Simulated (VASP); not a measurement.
Write the native input for VASP 6.6.1 that does the following.

```
Task                   : single point
Functional             : PBEsol
Dispersion             : D3(BJ)
Potentials or basis    : VASP PAW PBE potentials, release 64 (Al)
Cutoff                 : 400 eV
k mesh                 : 9 × 9 × 1
Occupations            : methfessel-paxton, width 0.1 eV
Spin                   : no spin polarisation
Dipole correction      : yes
Further INCAR settings : ALGO = Normal; EDIFF = 1e-06; NBANDS = 24; NELMDL = -8
```

The structure of Al lies in POSCAR:

```
Al
1.0
    4.9167405018      0.0000000000      0.0000000000
   -2.4583702509      4.2580221784      0.0000000000
    0.0000000000      0.0000000000     21.4747325448
Al
9
Direct
   -0.0000003333     -0.0000003333      0.3259644787
    0.3333333333      0.6666670000      0.3259644787
    0.6666670000      0.3333333333      0.3259644787
    0.3333333333      0.9993997591      0.4331759967
    0.6672669075      0.6672669075      0.4331759967
   -0.0006002409      0.3333333333      0.4331759967
    0.6666666667      1.0000000000      0.5403837375
    0.0000000000      0.6666666667      0.5403837375
    0.3333333333      0.3333333333      0.5400186389
```

One way to write it, as run:

INCAR

```
SYSTEM = Al
PREC = Accurate
ENCUT = 400
EDIFF = 1E-6
ISMEAR = 1
SIGMA = 0.1
LREAL = .False.
LASPH = .True.
NELM = 120
ALGO = Normal
ISIF = 2
LWAVE = .False.
LCHARG = .False.
LDIPOL = .True.
IDIPOL = 3
DIPOL = 0.5 0.5 0.433
GGA = PS
IVDW = 12
NBANDS = 24
GGA_COMPAT = .False.
NELMDL = -8
```

KPOINTS

```
Automatic mesh
0
Gamma
  9 9 1
  0 0 0
```

Potentials or basis: VASP PAW PBE potentials, release 64 (Al).

The run is started by

```bash
$ cat potpaw_PBE.64/Al/POTCAR > POTCAR
$ mpirun -np 1 vasp_std > vasp.out
```

It gave:

```json
{"Largest force": "0.016 eV/Å", "Band gap on the k mesh": "zero (an odd number of electrons rules out a gap without spin polarisation)", "Dispersion energy per atom": "-0.203 eV"}
```

Caveat: the PAW data sets were made with another functional, which shifts forces and pressure a little.

It took 3.8 min on 1 thread of Intel Xeon 8481C (shared host), peak memory 0.39 GiB.
